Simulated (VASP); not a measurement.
# K (P6_3/mmc) in VASP: notebook

Runs on K. Level: PBEsol. Tasks: relaxation of cell and atoms, single point.

All numbers are computed with VASP 6.6.1; they aren't measurements. Logs are shortened: lines on timing, memory, paths and dates and some standing lists are left out, and cuts for length are marked.

## Step 1: The cell of the first run

It takes space group P6_3/mmc (No. 194, hexagonal). Conventional cell: a = 3.397 Å, b = 3.397 Å, c = 5.548 Å, α = 90.00°, β = 90.00°, γ = 120.00°. Within 4.5 Å of K (site symmetry -6m2) lie 12 K at 3.40 Å.

This isn't the form of K at room conditions, which is bcc.

## Step 2: Relaxation of cell and atoms, PBEsol

Input file INCAR:

```
PREC = Accurate ; ENCUT = 600
EDIFF = 1E-6 ; ISMEAR = 0
SIGMA = 0.1 ; LREAL = False
LASPH = True ; NELM = 80
ALGO = Normal ; ISIF = 3
LWAVE = False ; LCHARG = False
GGA = PS ; IBRION = 2
NSW = 80 ; EDIFFG = -0.05
```

Input file KPOINTS:

```
regular mesh
0
Gamma
  6 6 4
```

Input file POSCAR:

```
K
1.0
    3.3972737333      0.0000000000      0.0000000000
   -1.6986368667      2.9421253566      0.0000000000
    0.0000000000      0.0000000000      5.5482846015
K
2
Direct
    0.3333333333      0.6666666667      0.2500000000
    0.6666666667      0.3333333333      0.7500000000
```

Potentials or basis: VASP PAW PBE potentials, release 64 (K_sv).

Command:

```sh
$ cat potpaw_PBE.64/K_sv/POTCAR > POTCAR
$ mpirun -np 1 vasp_std > vasp.out
```

OUTCAR:

```text
PREC = Accurate
   ENCUT = 600
   EDIFF = 1E-6
   ISMEAR = 0
   LREAL = False
   LASPH = True
   NELM = 80
   ISIF = 3
   GGA = PS
   IBRION = 2
   NSW = 80
   EDIFFG = -0.05

 ion  position               nearest neighbor table
   1  0.333  0.667  0.250-   2 3.40   2 3.40   2 3.40   2 3.40   2 3.40   2 3.40
   2  0.667  0.333  0.750-   1 3.40   1 3.40   1 3.40   1 3.40   1 3.40   1 3.40

  LATTYP: Found a hexagonal cell.
 ALAT       =     3.3972737333
 C/A-ratio  =     1.6331579487

  Lattice vectors:

 A1 = (   3.3972737333,   0.0000000000,   0.0000000000)
 A2 = (  -1.6986368667,   2.9421253566,   0.0000000000)
 A3 = (   0.0000000000,   0.0000000000,   5.5482846015)

Analysis of symmetry for initial positions (statically):
=====================================================================
 Subroutine PRICEL returns:
 Original cell was already a primitive cell.

 Routine SETGRP: Setting up the symmetry group for a
 hexagonal supercell.

 Subroutine GETGRP returns: Found 24 space group operations
 (whereof 12 operations were pure point group operations)
 out of a pool of 24 trial point group operations.

The static configuration has the point symmetry D_3d.
 The point group associated with its full space group is D_6h.

Analysis of symmetry for dynamics (positions and initial velocities):
=====================================================================
 Subroutine PRICEL returns:
 Original cell was already a primitive cell.

 Routine SETGRP: Setting up the symmetry group for a
 hexagonal supercell.

 Subroutine GETGRP returns: Found 24 space group operations
 (whereof 12 operations were pure point group operations)
 out of a pool of 24 trial point group operations.

The dynamic configuration has the point symmetry D_3d.
 The point group associated with its full space group is D_6h.

 Subroutine INISYM returns: Found 24 space group operations
 (whereof 12 operations are pure point group operations),
 and found     1 'primitive' translations

----------------------------------------------------------------------------------------

                                     Primitive cell

  volume of cell :      55.4562

  direct lattice vectors                    reciprocal lattice vectors
     3.397273733  0.000000000  0.000000000     0.294353673  0.169945172  0.000000000
    -1.698636867  2.942125357  0.000000000     0.000000000  0.339890344  0.000000000
     0.000000000  0.000000000  5.548284601     0.000000000  0.000000000  0.180235888

  length of vectors
     3.397273733  3.397273733  5.548284601     0.339890344  0.339890344  0.180235888

  position of ions in fractional coordinates (direct lattice)
     0.333333333  0.666666667  0.250000000
[... 93 lines left out ...]
     AMIX     =   0.40;   BMIX     =  1.00
     AMIX_MAG =   1.60;   BMIX_MAG =  1.00
  volume/ion in A,a.u.               =      27.73       187.12
  Fermi-wavevector in a.u.,A,eV,Ry     =   1.125077  2.126087 17.222226  1.265798
  Thomas-Fermi vector in A             =   2.261752
   LORBIT       =      0    0 simple, 1 ext, 2 COOP (PROOUT), +10 PAW based schemes
   GGA     = PS    functional components
   LHFCALC =     F    Hartree Fock is set to
   AEXX    =    0.0000 exact exchange contribution
   IVDW    =     0    specifies the selected vdW correction
   LEPSILON=     F    determine dielectric tensor
   LRPA    =     F    only Hartree local field effects (RPA)
 conjugate gradient relaxation of ions
 non-spin polarized calculation
 Gauss-broadening in eV      SIGMA  =   0.10
  energy-cutoff  :      600.00
  volume of cell :       55.46
 maximum number of plane-waves:      1870
 NGX is ok and might be reduce to    28

--------------------------------------- Ionic step        1  -------------------------------------------

 number of electron      18.0000001 magnetization

 Free energy of the ion-electron system (eV)
  ---------------------------------------------------
  ext. energy  EPLUGINS =         0.00000000
  ---------------------------------------------------
  free energy    TOTEN  =         0.20221653 eV

  energy without entropy =        0.21735885  energy(sigma->0) =        0.20978769

------------------------ aborting loop because EDIFF is reached ----------------------------------------

  FORCE on cell =-STRESS in cart. coord.  units (eV):
  Direction    XX          YY          ZZ          XY          YZ          ZX
  --------------------------------------------------------------------------------------
  -------------------------------------------------------------------------------------
  Total        6.0941322      6.0941322      6.2346711     -0.0000000      0.0000000      0.0000000
  in kB      176.0645868    176.0645868    180.1248723     -0.0000000      0.0000000      0.0000000
  external PRESSURE =     177.4180153 kB  Pullay stress =       0.0000000 kB
[... 95 lines left out ...]
--------------------------------------- Ionic step        4  -------------------------------------------

 number of electron      18.0000005 magnetization

 E-fermi :   0.0995     XC(G=0):  -6.0225

 val. band max:       -0.0138236372   @ k =   0.3333   0.1667   0.2500
 cond. band min:       0.2408858016   @ k =   0.1667   0.1667   0.2500
 fundamental gap:      0.2547094387
 Fermi energy:         0.0994666155

 k-point     1 :       0.0000    0.0000    0.0000
  band No.  band energies     occupation
      1     -31.7950      2.00000
      2     -31.7881      2.00000
      3     -15.3990      2.00000
      4     -15.3073      2.00000
      5     -15.3073      2.00000
      6     -15.2946      2.00000
      7     -15.2936      2.00000
      8     -15.2936      2.00000
      9      -2.2241      2.00000
     10       0.4181      0.00001
     11       0.7077      0.00000
     12       4.3286      0.00000
     13       4.3286      0.00000
[... 461 lines left out ...]
--------------------------------------- Ionic step        8  -------------------------------------------

 number of electron      18.0000002 magnetization

 Free energy of the ion-electron system (eV)
  ---------------------------------------------------
  ext. energy  EPLUGINS =         0.00000000
  ---------------------------------------------------
  free energy    TOTEN  =        -2.25628271 eV

  energy without entropy =       -2.25357721  energy(sigma->0) =       -2.25492996

 E-fermi :  -0.1092     XC(G=0):  -5.8077

 val. band max:       -0.2270448544   @ k =   0.3333   0.1667   0.2500
 cond. band min:       0.0226098814   @ k =   0.5000  -0.0000   0.0000
 fundamental gap:      0.2496547358
 Fermi energy:        -0.1091603064

 k-point     1 :       0.0000    0.0000    0.0000
  band No.  band energies     occupation
      1     -32.0325      2.00000
      2     -32.0273      2.00000
      3     -15.6218      2.00000
      4     -15.5511      2.00000
      5     -15.5511      2.00000
      6     -15.5391      2.00000
      7     -15.5391      2.00000
      8     -15.5389      2.00000
      9      -2.2942      2.00000
     10       0.3033      0.00000
     11       0.5586      0.00000
     12       4.0150      0.00000
     13       4.0150      0.00000
[... 347 lines left out ...]
  FREE ENERGIE OF THE ION-ELECTRON SYSTEM (eV)
  ---------------------------------------------------
  free  energy   TOTEN  =        -2.2562827118 eV

  energy  without entropy=       -2.2535772133  energy(sigma->0) =       -2.25492996

 reached required accuracy - stopping structural energy minimisation
```

OSZICAR:

```text
N       E                     dE             d eps       ncg     rms          rms(c)
DAV:   1     0.141428221152E+03    0.14143E+03   -0.95693E+03   546   0.142E+03
DAV:   2     0.884958327298E+01   -0.13258E+03   -0.12837E+03   629   0.375E+02
DAV:   3     0.780285242011E+00   -0.80693E+01   -0.79210E+01   914   0.714E+01
[... 83 lines left out ...]
DAV:   2    -0.226099365379E+01    0.89338E-02   -0.73235E-03   606   0.688E-01    0.379E-01
DAV:   3    -0.225626952252E+01    0.47241E-02   -0.79007E-03   656   0.769E-01    0.484E-02
DAV:   4    -0.225628212868E+01   -0.12606E-04   -0.10517E-04   662   0.106E-01    0.245E-02
DAV:   5    -0.225628232162E+01   -0.19294E-06   -0.12186E-05   831   0.283E-02    0.630E-03
DAV:   6    -0.225628271182E+01   -0.39020E-06   -0.49136E-07   373   0.789E-03
   8 F= -.22562827E+01 E0= -.22549300E+01  d E =-.293500E-02
```

It took 72 s on 1 thread of Intel Xeon 6975P-C (Granite Rapids), shared host; peak memory 0.19 GiB.

Results:

| Property | Result |
| --- | --- |
| Free energy | -2.2563 eV |
| Relaxed volume | 70.38 Å³/atom |
| Relaxed cell | a = 4.664 Å, b = 4.664 Å, c = 7.472 Å, α = 90.00°, β = 90.00°, γ = 120.00° |
| Space group after relaxing (to 0.1 Å) | P6_3/mmc (No. 194) |
| Energy gained by relaxing | 1229.2 meV/atom |
| Ionic steps | 8 |
| Pressure after relaxing | 0.0 GPa |
| Band gap on the k mesh | zero (bands 9 and 10 overlap by 2.66 eV) |

The path:
| step | energy change (eV) | largest force (eV/Å) | pressure (GPa) | volume (Å³) |
| --- | --- | --- | --- | --- |
| 1 | 0.0000 | 0.0000 | 17.74 | 55.46 |
| 2 | -1.8401 | 0.0000 | 5.25 | 83.93 |
| 3 | -2.3666 | 0.0000 | 1.28 | 113.10 |
| 4 | -2.4460 | 0.0000 | 0.35 | 129.61 |
| 5 | -2.4557 | 0.0000 | 0.03 | 138.43 |
| 6 | -2.4556 | 0.0000 | -0.04 | 140.62 |
| 7 | -2.4569 | 0.0000 | -0.04 | 140.67 |
| 8 | -2.4585 | 0.0000 | -0.05 | 140.76 |

Final structure:
```
CELL_PARAMETERS angstrom
4.66379 0.00000 0.00000
-2.33189 4.03896 0.00000
0.00000 0.00000 7.47250
ATOMIC_POSITIONS crystal
K 0.33333 0.66667 0.25000
K 0.66667 0.33333 0.75000
```

Levels at points of the mesh, in eV from the Fermi level:
```csv
k point,band 5,band 6,band 7,band 8,band 9,band 10,band 11,band 12,band 13
"(0.00, 0.00, 0.00)",-15.44,-15.43,-15.43,-15.43,-2.19,0.41,0.67,4.12,4.12
"(0.50, 0.00, 0.00)",-15.48,-15.46,-15.45,-15.44,0.13,0.27,1.69,2.00,2.42
"(0.00, 0.00, 0.50)",-15.44,-15.44,-15.44,-15.44,-1.43,-1.43,2.90,2.90,4.16
"(0.50, 0.00, 0.50)",-15.45,-15.45,-15.45,-15.45,0.64,0.64,0.91,0.91,3.16
```

Caveat: the volume moved by over 15 % at a fixed basis, so the end points are rough; the PAW data sets were made with another functional, which shifts forces and pressure a little.

## Step 3: Single point, PBEsol

This run uses another cell than the first one, of 71.34 Å³/atom.

Input file INCAR:

```
ALGO = Fast
EDIFF = 1E-6
ENCUT = 520
GGA = PS
ISIF = 2
ISMEAR = 0
LASPH = T
LCHARG = T
LELF = T
LREAL = F
LVHAR = T
LWAVE = F
NBANDS = 16
NELM = 80
PREC = Accurate
SIGMA = 0.1
```

Input file KPOINTS:

```
k-points
0
Gamma
  12 12 6
```

Input file POSCAR:

```
K
1.0
    4.6596638687      0.0000000000      0.0000000000
   -2.3298319344      4.0353872834      0.0000000000
    0.0000000000      0.0000000000      7.5875577697
K
2
Direct
    0.3333333333      0.6666666667      0.2500000000
    0.6666666667      0.3333333333      0.7500000000
```

Potentials or basis: VASP PAW PBE potentials, release 64 (K_sv).

Command:

```sh
$ cat potpaw_PBE.64/K_sv/POTCAR > POTCAR
$ mpirun -np 1 vasp_std > vasp.out
```

Wall time 70 s (1 thread of Intel Xeon 6975P-C (Granite Rapids), shared host); peak memory 0.32 GiB.

The run converged. Its results:

```
Free energy            : -2.2723 eV
Pressure               : 0.0 GPa
Band gap on the k mesh : zero (bands 9 and 10 overlap by 2.67 eV)
```

Levels at points of the mesh, in eV from the Fermi level:
```csv
k point,band 7,band 8,band 9,band 10,band 11,band 12
"(0.00, 0.00, 0.00)",-15.46,-15.46,-2.18,0.35,0.59,4.13
"(0.50, 0.00, 0.00)",-15.47,-15.47,0.14,0.27,1.66,1.99
"(0.00, 0.00, 0.50)",-15.46,-15.46,-1.45,-1.45,2.80,2.80
"(0.50, 0.00, 0.50)",-15.47,-15.47,0.64,0.64,0.90,0.90
```

Caveat: the PAW data sets were made with another functional, which shifts forces and pressure a little.

The gap in the log of VASP goes by the Fermi energy; the results here count the filled bands.